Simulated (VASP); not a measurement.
# Au (Fm-3m) in VASP: a series of runs

The runs below take Au through single point, relaxation of volume and atoms at fixed shape, with LDA.

Everything below comes from runs of VASP 6.6.1. Logs are shortened: lines on timing, memory, paths and dates and some standing lists are left out, and cuts for length are marked.

**1. The cell of the first run**

The structure is cubic, space group Fm-3m (No. 225). The conventional cell has a = 4.053 Å, b = 4.053 Å, c = 4.053 Å, α = 90.00°, β = 90.00°, γ = 90.00°. Within 3.8 Å of Au (site symmetry m-3m) lie 12 Au at 2.87 Å.

**2. Single point, LDA**

Input file INCAR:

```
PREC     = Accurate       # precision mode
ENCUT    = 500            # plane-wave cutoff, eV
EDIFF    = 1E-6           # SCF threshold, eV
ISMEAR   = -1             # smearing method
SIGMA    = 0.1            # smearing width, eV
LREAL    = False          # projectors in reciprocal space
LASPH    = True           # aspherical terms in the spheres
NELM     = 120            # most SCF steps
ALGO     = Normal         # electronic algorithm
ISIF     = 2              # what is computed and relaxed
LWAVE    = False          # write WAVECAR
LCHARG   = False          # write CHGCAR
GGA      = CA             # functional
NBANDS   = 30             # bands
GGA_COMPAT= False
```

Input file KPOINTS:

```
regular mesh
0
Gamma
  5 5 5
```

Input file POSCAR:

```
Au
1.0
    4.0531349507      0.0000000000      0.0000000000
    0.0000000000      4.0531349507      0.0000000000
    0.0000000000      0.0000000000      4.0531349507
Au
4
Direct
    0.0000000000      0.0000000000      0.0000000000
    0.0000000000      0.5000000000      0.5000000000
    0.5000000000      0.0000000000      0.5000000000
    0.5000000000      0.5000000000      0.0000000000
```

Potentials or basis: VASP PAW LDA potentials, release 64 (Au).

Command:

```
$ cat potpaw_LDA.64/Au/POTCAR > POTCAR
$ mpirun -np 1 vasp_std > vasp.out
```

OUTCAR:

```text
PREC = Accurate
   ENCUT = 500
   EDIFF = 1E-6
   ISMEAR = -1
   LREAL = False
   LASPH = True
   NELM = 120
   ISIF = 2
   GGA = CA

 ion  position               nearest neighbor table
   1  0.000  0.000  0.000-   2 2.87   3 2.87   4 2.87   2 2.87   3 2.87   2 2.87   4 2.87   2 2.87
                             3 2.87   4 2.87   3 2.87   4 2.87
   2  0.000  0.500  0.500-   1 2.87   3 2.87   4 2.87   1 2.87   4 2.87   1 2.87   3 2.87   1 2.87
                             3 2.87   4 2.87   4 2.87   3 2.87
   3  0.500  0.000  0.500-   1 2.87   2 2.87   4 2.87   1 2.87   4 2.87   2 2.87   4 2.87   4 2.87
                             1 2.87   2 2.87   1 2.87   2 2.87
   4  0.500  0.500  0.000-   1 2.87   2 2.87   3 2.87   2 2.87   3 2.87   1 2.87   3 2.87   3 2.87
                             1 2.87   2 2.87   2 2.87   1 2.87

  LATTYP: Found a simple cubic cell.
 ALAT       =     4.0531349507

  Lattice vectors:

 A1 = (   4.0531349507,   0.0000000000,   0.0000000000)
 A2 = (   0.0000000000,   4.0531349507,   0.0000000000)
 A3 = (   0.0000000000,   0.0000000000,   4.0531349507)

Analysis of symmetry for initial positions (statically):
=====================================================================
 Subroutine PRICEL returns following result:

  LATTYP: Found a face centered cubic cell.
 ALAT       =     4.0531349507

  Lattice vectors:

 A1 = (   2.0265674753,  -2.0265674753,   0.0000000000)
 A2 = (   2.0265674753,   0.0000000000,   2.0265674753)
 A3 = (   0.0000000000,  -2.0265674753,   2.0265674754)

   4 primitive cells build up your supercell.

 Routine SETGRP: Setting up the symmetry group for a
 simple cubic supercell.

 Subroutine GETGRP returns: Found 48 space group operations
 (whereof 48 operations were pure point group operations)
 out of a pool of 48 trial point group operations.

The static configuration has the point symmetry O_h .

Analysis of symmetry for dynamics (positions and initial velocities):
=====================================================================
 Subroutine PRICEL returns following result:

  LATTYP: Found a face centered cubic cell.
 ALAT       =     4.0531349507

  Lattice vectors:

 A1 = (   2.0265674753,  -2.0265674753,   0.0000000000)
 A2 = (   2.0265674753,   0.0000000000,   2.0265674753)
 A3 = (   0.0000000000,  -2.0265674753,   2.0265674754)

   4 primitive cells build up your supercell.

 Routine SETGRP: Setting up the symmetry group for a
 simple cubic supercell.

 Subroutine GETGRP returns: Found 48 space group operations
 (whereof 48 operations were pure point group operations)
 out of a pool of 48 trial point group operations.

The dynamic configuration has the point symmetry O_h .

 Subroutine INISYM returns: Found 48 space group operations
 (whereof 48 operations are pure point group operations),
 and found     4 'primitive' translations

----------------------------------------------------------------------------------------

                                     Primitive cell

  volume of cell :      16.6461

  direct lattice vectors                    reciprocal lattice vectors
     2.026567475 -2.026567475  0.000000000     0.246722602 -0.246722602 -0.246722602
     2.026567475  0.000000000  2.026567475     0.246722602  0.246722602  0.246722602
     0.000000000 -2.026567475  2.026567475    -0.246722602 -0.246722602  0.246722602

  length of vectors
     2.865999209  2.865999209  2.865999209     0.427336081  0.427336081  0.427336081

  position of ions in fractional coordinates (direct lattice)
     0.000000000  0.000000000  0.000000000

  ion indices of the primitive-cell ions
   primitive index   ion index
                 1           1

----------------------------------------------------------------------------------------

 KPOINTS: regular mesh

Automatic generation of k-mesh.
 Grid dimensions read from file:
 generate k-points for:    5    5    5

 Generating k-lattice:

  Cartesian coordinates                     Fractional coordinates (reciprocal lattice)
     0.049344520  0.000000000  0.000000000     0.200000000  0.000000000  0.000000000
     0.000000000  0.049344520  0.000000000     0.000000000  0.200000000  0.000000000
     0.000000000  0.000000000  0.049344520     0.000000000  0.000000000  0.200000000

  Length of vectors
     0.049344520  0.049344520  0.049344520

  Shift w.r.t. Gamma in fractional coordinates (k-lattice)
     0.000000000  0.000000000  0.000000000

 Subroutine IBZKPT returns following result:
 ===========================================

 Found     10 irreducible k-points:

 Following reciprocal coordinates:
            Coordinates               Weight
  0.000000  0.000000  0.000000      1.000000
  0.200000  0.000000  0.000000      6.000000
  0.400000  0.000000  0.000000      6.000000
  0.200000  0.200000  0.000000     12.000000
  0.400000  0.200000  0.000000     24.000000
  0.400000  0.400000  0.000000     12.000000
  0.200000  0.200000  0.200000      8.000000
  0.400000  0.200000  0.200000     24.000000
  0.400000  0.400000  0.200000     24.000000
  0.400000  0.400000  0.400000      8.000000
   k-points           NKPTS =     10   k-points in BZ     NKDIM =     10   number of bands    NBANDS=     30
   number of dos      NEDOS =    301   number of ions     NIONS =      4
   total plane-waves  NPLWV =  27000
   dimension x,y,z NGX =    30 NGY =   30 NGZ =   30
   dimension x,y,z NGXF=    60 NGYF=   60 NGZF=   60
   ions per type =               4
   NGX,Y,Z   is equivalent  to a cutoff of  12.30, 12.30, 12.30 a.u.
   NGXF,Y,Z  is equivalent  to a cutoff of  24.61, 24.61, 24.61 a.u.
 SYSTEM =  unknown system
   PREC   = accura    normal or accurate (medium, high low for compatibility)
   ISTART =      0    job   : 0-new  1-cont  2-samecut
   ICHARG =      2    charge: 1-file 2-atom 10-const
   ISPIN  =      1    spin polarized calculation?
   LNONCOLLINEAR =      F non collinear calculations
   LSORBIT =      F    spin-orbit coupling
   LASPH  =      T    aspherical Exc in radial PAW
   ENCUT  =  500.0 eV  36.75 Ry    6.06 a.u.   7.39  7.39  7.39*2*pi/ulx,y,z
   NELM   =    120;   NELMIN=  2; NELMDL= -5     # of ELM steps
   EDIFF  = 0.1E-05   stopping-criterion for ELM
   LREAL  =      F    real-space projection
   EDIFFG = 0.1E-04   stopping-criterion for IOM
   NSW    =      0    number of steps for IOM
   IBRION =     -1    ionic relax: 0-MD 1-quasi-New 2-CG
   NFREE  =      0    steps in history (QN), initial steepest desc. (CG)
   ISIF   =      2    stress and relaxation
   ISYM   =      2    0-nonsym 1-usesym 2-fastsym
   POTIM  = 0.5000    time-step for ionic-motion
   TEBEG  =    0.0;   TEEND  =   0.0 temperature during run
   PSTRESS=    0.0 pullay stress
   NELECT =      44.0000    total number of electrons
   NUPDOWN=      -1.0000    fix difference up-down
   EMIN   =  10.00;   EMAX   =-10.00  energy-range for DOS
   EFERMI =   0.00;   METHOD = LEGACY
   ISMEAR =    -1;   SIGMA  =   0.10  broadening in eV -4-tet -1-fermi 0-gaus
   EFERMI_NEDOS =   21; number of points for ismear=-14 and -15
   IALGO  =     38    algorithm
   IMIX   =      4    mixing-type and parameters
     AMIX     =   0.40;   BMIX     =  1.00
     AMIX_MAG =   1.60;   BMIX_MAG =  1.00
  volume/ion in A,a.u.               =      16.65       112.33
  Fermi-wavevector in a.u.,A,eV,Ry     =   1.425940  2.694636 27.664802  2.033306
  Thomas-Fermi vector in A             =   2.546271
   LORBIT       =      0    0 simple, 1 ext, 2 COOP (PROOUT), +10 PAW based schemes
   GGA     = CA    functional components
   LHFCALC =     F    Hartree Fock is set to
   AEXX    =    0.0000 exact exchange contribution
   IVDW    =     0    specifies the selected vdW correction
   LEPSILON=     F    determine dielectric tensor
   LRPA    =     F    only Hartree local field effects (RPA)
 non-spin polarized calculation
  energy-cutoff  :      500.00
  volume of cell :       66.58
 maximum number of plane-waves:      1743
 NGX is ok and might be reduce to    30

 number of electron      43.9999994 magnetization

 Free energy of the ion-electron system (eV)
  ---------------------------------------------------
  ext. energy  EPLUGINS =         0.00000000
  ---------------------------------------------------
  free energy    TOTEN  =       -17.66434424 eV

  energy without entropy =      -17.57247718  energy(sigma->0) =      -17.61841071

 E-fermi :   9.6424     XC(G=0): -13.1191

 val. band max:        9.5335848724   @ k =   0.4000   0.4000   0.2000
 cond. band min:       9.6992902559   @ k =   0.4000   0.4000   0.4000
 fundamental gap:      0.1657053834
 Fermi energy:         9.6423675017

 k-point     1 :       0.0000    0.0000    0.0000
  band No.  band energies     occupation
      1      -0.4776      2.00000
      2       2.3760      2.00000
      3       2.3760      2.00000
      4       2.3760      2.00000
      5       2.7003      2.00000
      6       2.7003      2.00000
[... 22 lines left out ...]
     29      19.6735      0.00000
     30      19.6735      0.00000

 k-point     2 :       0.2000    0.0000    0.0000
  band No.  band energies     occupation
      1      -0.0062      2.00000
      2       2.5191      2.00000
      3       2.6875      2.00000
      4       2.6875      2.00000
      5       2.8743      2.00000
      6       2.9691      2.00000
[... 22 lines left out ...]
     29      19.0170      0.00000
     30      19.4986      0.00000

 k-point     3 :       0.4000    0.0000    0.0000
  band No.  band energies     occupation
      1       1.2693      2.00000
      2       2.4888      2.00000
      3       3.3554      2.00000
      4       3.3638      2.00000
      5       3.3638      2.00000
      6       3.7669      2.00000
[... 22 lines left out ...]
     29      19.3022      0.00000
     30      19.3022      0.00000

 k-point     4 :       0.2000    0.2000    0.0000
  band No.  band energies     occupation
      1       0.4349      2.00000
      2       2.8299      2.00000
      3       2.8495      2.00000
      4       2.8495      2.00000
      5       3.1232      2.00000
      6       3.1232      2.00000
[... 22 lines left out ...]
     29      19.9380      0.00000
     30      19.9380      0.00000

 k-point     5 :       0.4000    0.2000    0.0000
  band No.  band energies     occupation
      1       1.6282      2.00000
      2       2.8345      2.00000
      3       3.3902      2.00000
      4       3.5444      2.00000
      5       3.6032      2.00000
      6       3.8520      2.00000
[... 22 lines left out ...]
     29      20.6318      0.00000
     30      21.1567      0.00000

 k-point     6 :       0.4000    0.4000    0.0000
  band No.  band energies     occupation
      1       2.5422      2.00000
      2       3.5081      2.00000
      3       3.5499      2.00000
      4       3.5499      2.00000
      5       4.0529      2.00000
      6       4.0529      2.00000
[... 22 lines left out ...]
     29      20.0993      0.00000
     30      20.0993      0.00000

 k-point     7 :       0.2000    0.2000    0.2000
  band No.  band energies     occupation
      1       0.8147      2.00000
      2       2.9209      2.00000
      3       2.9209      2.00000
      4       2.9209      2.00000
      5       3.5193      2.00000
      6       3.5193      2.00000
[... 22 lines left out ...]
     29      20.1818      0.00000
     30      20.1818      0.00000

 k-point     8 :       0.4000    0.2000    0.2000
  band No.  band energies     occupation
      1       1.8082      2.00000
      2       2.7842      2.00000
      3       3.3304      2.00000
      4       3.3304      2.00000
      5       4.0236      2.00000
      6       4.0252      2.00000
[... 22 lines left out ...]
     29      20.4573      0.00000
     30      20.5080      0.00000

 k-point     9 :       0.4000    0.4000    0.2000
  band No.  band energies     occupation
      1       2.2620      2.00000
      2       2.8473      2.00000
      3       2.8473      2.00000
      4       3.0213      2.00000
      5       4.3258      2.00000
      6       4.4763      2.00000
[... 22 lines left out ...]
     29      21.5301      0.00000
     30      23.0755      0.00000

 k-point    10 :       0.4000    0.4000    0.4000
  band No.  band energies     occupation
      1       2.1005      2.00000
      2       2.3744      2.00000
      3       2.3744      2.00000
      4       2.3744      2.00000
      5       4.6513      2.00000
      6       4.6513      2.00000
[... 22 lines left out ...]
     29      23.8796      0.00000
     30      23.9006      0.00000

------------------------ aborting loop because EDIFF is reached ----------------------------------------

  FORCE on cell =-STRESS in cart. coord.  units (eV):
  Direction    XX          YY          ZZ          XY          YZ          ZX
  --------------------------------------------------------------------------------------
  -------------------------------------------------------------------------------------
  Total        0.2152254      0.2152254      0.2152254      0.0000000     -0.0000000      0.0000000
  in kB        5.1788209      5.1788209      5.1788209      0.0000000     -0.0000000      0.0000000
  external PRESSURE =       5.1788209 kB  Pullay stress =       0.0000000 kB

 VOLUME and BASIS-vectors are now :
 -----------------------------------------------------------------------------
  energy-cutoff  :      500.00
  volume of cell :       66.58
      direct lattice vectors                 reciprocal lattice vectors
     4.053134951  0.000000000  0.000000000     0.246722602  0.000000000  0.000000000
     0.000000000  4.053134951  0.000000000     0.000000000  0.246722602  0.000000000
     0.000000000  0.000000000  4.053134951     0.000000000  0.000000000  0.246722602

 POSITION                                       TOTAL-FORCE (eV/Angst)
 -----------------------------------------------------------------------------------
      0.00000      0.00000      0.00000        -0.000000     -0.000000      0.000000
      0.00000      2.02657      2.02657         0.000000      0.000000      0.000000
      2.02657      0.00000      2.02657        -0.000000     -0.000000     -0.000000
      2.02657      2.02657      0.00000         0.000000      0.000000     -0.000000
 -----------------------------------------------------------------------------------
    total drift:                                0.000000      0.000000     -0.000000

  FREE ENERGIE OF THE ION-ELECTRON SYSTEM (eV)
  ---------------------------------------------------
  free  energy   TOTEN  =       -17.6643442359 eV

  energy  without entropy=      -17.5724771831  energy(sigma->0) =      -17.61841071
```

It took 9.9 s on 1 thread of Intel Xeon 8481C, shared host; peak memory 0.15 GiB.

What came out:

| Quantity | Value |
| --- | --- |
| Free energy | -17.6643 eV |
| Pressure | 0.5 GPa |
| Band gap on the k mesh | zero (bands 22 and 23 overlap by 1.33 eV) |

Caveat: spin-orbit coupling is left out, which moves the levels of the heavy elements.

**3. Relaxation of volume and atoms at fixed shape, LDA**

This run uses another cell than the first one, of 16.85 Å³/atom.

Input file INCAR:

```
SYSTEM = Au
ALGO = Normal ; EDIFF = 1E-7
EDIFFG = -0.01 ; ENCUT = 500
GGA_COMPAT = .FALSE. ; IBRION = 2
ISIF = 8 ; ISMEAR = -1
LASPH = .TRUE. ; LCHARG = .FALSE.
LREAL = .FALSE. ; LWAVE = .FALSE.
NELM = 120 ; NELMIN = 4
NSW = 80 ; PREC = Accurate
SIGMA = 0.1
```

Input file KPOINTS:

```
k-points
0
G
  5 5 5
  0 0 0
```

Input file POSCAR:

```
Au
1.0
    4.0700000000      0.0000000000      0.0000000000
    0.0000000000      4.0700000000      0.0000000000
    0.0000000000      0.0000000000      4.0700000000
Au
4
Direct
    0.0000000000      0.0000000000      0.0000000000
    0.0000000000      0.5000000000      0.5000000000
    0.5000000000      0.0000000000      0.5000000000
    0.5000000000      0.5000000000      0.0000000000
```

Potentials or basis: VASP PAW LDA potentials, release 64 (Au).

Command:

```
$ cat potpaw_LDA.64/Au/POTCAR > POTCAR
$ mpirun -np 1 vasp_std > vasp.out
```

Run time: 30 s. Hardware: 1 thread of Intel Xeon 8481C, shared host; peak memory 0.15 GiB.

The run converged. Its results:

```yaml
Free_energy: -17.6652 eV
Relaxed_volume: 16.69 Å³/atom
Relaxed_cell: a = 4.057 Å, b = 4.057 Å, c = 4.057 Å, α = 90.00°, β = 90.00°, γ = 90.00°
Space_group_after_relaxing_to_0.1_Å: Fm-3m (No. 225)
Energy_gained_by_relaxing: 0.9 meV/atom
Ionic_steps: 3
Pressure_after_relaxing: 0.0 GPa
Band_gap_on_the_k_mesh: zero (bands 22 and 23 overlap by 1.33 eV)
```

Step by step:
| step | energy change (eV) | largest force (eV/Å) | pressure (GPa) | volume (Å³) |
| --- | --- | --- | --- | --- |
| 1 | 0.0000 | 0.0000 | -1.77 | 67.42 |
| 2 | 0.0082 | 0.0000 | 3.37 | 65.62 |
| 3 | -0.0036 | 0.0000 | -0.01 | 66.77 |

Final structure:
```yaml
crystal:
  lattice:
    - [4.05688, 0.00000, 0.00000]
    - [0.00000, 4.05688, 0.00000]
    - [0.00000, 0.00000, 4.05688]
  atoms:
    - { symbol: Au, position: [0.00000, 0.00000, 0.00000] }
    - { symbol: Au, position: [0.00000, 0.50000, 0.50000] }
    - { symbol: Au, position: [0.50000, 0.00000, 0.50000] }
    - { symbol: Au, position: [0.50000, 0.50000, 0.00000] }
```

Levels at points of the mesh, in eV from the Fermi level:
```
           k point  band 19  band 20  band 21  band 22  band 23  band 24  band 25  band 26
(0.00, 0.00, 0.00)    -1.59    -1.59    -1.59     0.95     0.95     0.95     5.96     5.96
```

Caveat: spin-orbit coupling is left out, which moves the levels of the heavy elements.

The gap in the log of VASP goes by the Fermi energy; the results here count the filled bands.